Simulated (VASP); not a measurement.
Wanted: the native input for a VASP 6.6.1 run.

| Property | Result |
| --- | --- |
| Task | single point |
| Functional | PBEsol |
| Potentials or basis | VASP PAW PBE potentials, release 64 (Ga_d, Se) |
| Cutoff | 500 eV |
| k mesh | 6 × 6 × 2 |
| Occupations | gaussian, width 0.01 eV |
| Spin | no spin polarisation |
| Dipole correction | no |
| Further INCAR settings | ALGO = Normal; EDIFF = 1e-06; NBANDS = 48 |

The structure of GaSe lies in POSCAR:

```
GaSe
1.0
    3.7419992273     -0.0023494338      0.0000000000
   -1.8730342830      3.2488996411      0.0000000000
    0.0000000000      0.0000000000     16.3520536214
Ga Se
4 4
Direct
    0.3328088014      0.6661627405      0.1756393793
    0.6671911986      0.3338372595      0.6756393793
    0.3328088014      0.6661627405      0.3243606207
    0.6671911986      0.3338372595      0.8243606207
    0.3343000609      0.6676131975      0.6039828820
    0.6656999391      0.3323868025      0.1039828820
    0.3343000609      0.6676131975      0.8960171180
    0.6656999391      0.3323868025      0.3960171180
```

One way to write it, as run:

INCAR

```
PREC     = Accurate       # precision mode
ENCUT    = 500            # plane-wave cutoff, eV
EDIFF    = 1E-6           # SCF threshold, eV
ISMEAR   = 0              # smearing method
SIGMA    = 0.01           # smearing width, eV
LREAL    = False          # projectors in reciprocal space
LASPH    = True           # aspherical terms in the spheres
NELM     = 120            # most SCF steps
ALGO     = Normal         # electronic algorithm
ISIF     = 2              # what is computed and relaxed
LWAVE    = False          # write WAVECAR
LCHARG   = True           # write CHGCAR
GGA      = PS             # functional
LELF     = True           # ELF
LVHAR    = True         
NBANDS   = 48             # bands
GGA_COMPAT= False
```

KPOINTS

```
Automatic mesh
0
Gamma
  6 6 2
```

Potentials or basis: VASP PAW PBE potentials, release 64 (Ga_d, Se).

Command:

```sh
$ cat potpaw_PBE.64/Ga_d/POTCAR potpaw_PBE.64/Se/POTCAR > POTCAR
$ mpirun -np 1 vasp_std > vasp.out
```

Results of the run:

```
Pressure               : 0.2 GPa
Largest force          : 0.024 eV/Å
Band gap on the k mesh : 1.03 eV
```

Caveat: the PAW data sets were made with another functional, which shifts forces and pressure a little; this functional lacks dispersion, which binds layers or chains, so the pressure and a relaxed spacing across them are unreliable.

It took 8.8 min on 1 thread of Oxide Virtual Turin-like Processor, with other jobs on the host, peak memory 0.42 GiB.
